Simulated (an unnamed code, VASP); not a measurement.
# Two plane-wave programs on BeZn7O8

```
Be Zn O
1.0
     3.15745   -0.01598    5.11579
     3.15745    0.01598   -5.11579
    -3.15745    5.48350   -0.01725
Be Zn O
1 7 8
Direct
  0.16857 0.16279 0.33136
  0.16423 0.16346 0.83600
  0.66540 0.66725 0.33265
  0.67254 0.67177 0.83600
  0.09136 0.58684 0.17382
  0.58698 0.08246 0.17382
  0.09233 0.56818 0.66051
  0.56944 0.08996 0.65940
  0.33037 0.99664 0.32701
  0.85521 0.47909 0.33430
  0.35473 0.96942 0.83567
  0.86625 0.48094 0.83567
  0.26190 0.36942 0.18504
  0.26979 0.36090 0.63069
  0.81562 0.92314 0.18504
  0.76327 0.89974 0.66301
```

Alike in both runs: functional r2SCAN; k mesh 4 × 4 × 4; occupations gaussian, width 0.1 eV; no spin polarisation.

The unnamed code relaxed the structure, and its values are those at the end. VASP's run is a single point on that final structure, the one shown.

|  | VASP | unnamed code |
| --- | --- | --- |
| version | VASP 6.6.1 | unnamed code |
| potentials or method | VASP PAW PBE potentials, release 64 (Be, Zn, O) | scalar-relativistic, plane waves, PAW |
| plane-wave cutoff (eV) | 520 | 500 |
| valence electrons in the cell | 134 | 134 |

```csv
,VASP,unnamed code,unnamed code less VASP
gap on the k mesh at the Fermi level (eV),1.62,1.62,-0.002
least direct gap on the mesh (eV),1.62,1.62,-0.002
pressure (GPa),1.1,0.0,-1.10
rms of the force components (eV/Å),0.013,0.003,-0.0098
```

VASP's potentials were made for PBE, not for r2SCAN.

Cost of the runs:

- unnamed code: 39 s of wall time on 8 threads of an Intel Xeon 6975P-C (Granite Rapids), started by `dft run input.yaml --threads 8 --pin off --max-ram 24576MiB --backend cpu --events-out ev --progress --plain --runs-dir out`.

Each time is that of a single run on a host shared with other jobs, which can slow it. The unnamed code's time covers its whole relaxation, of 7 steps. The unnamed code was a development build.
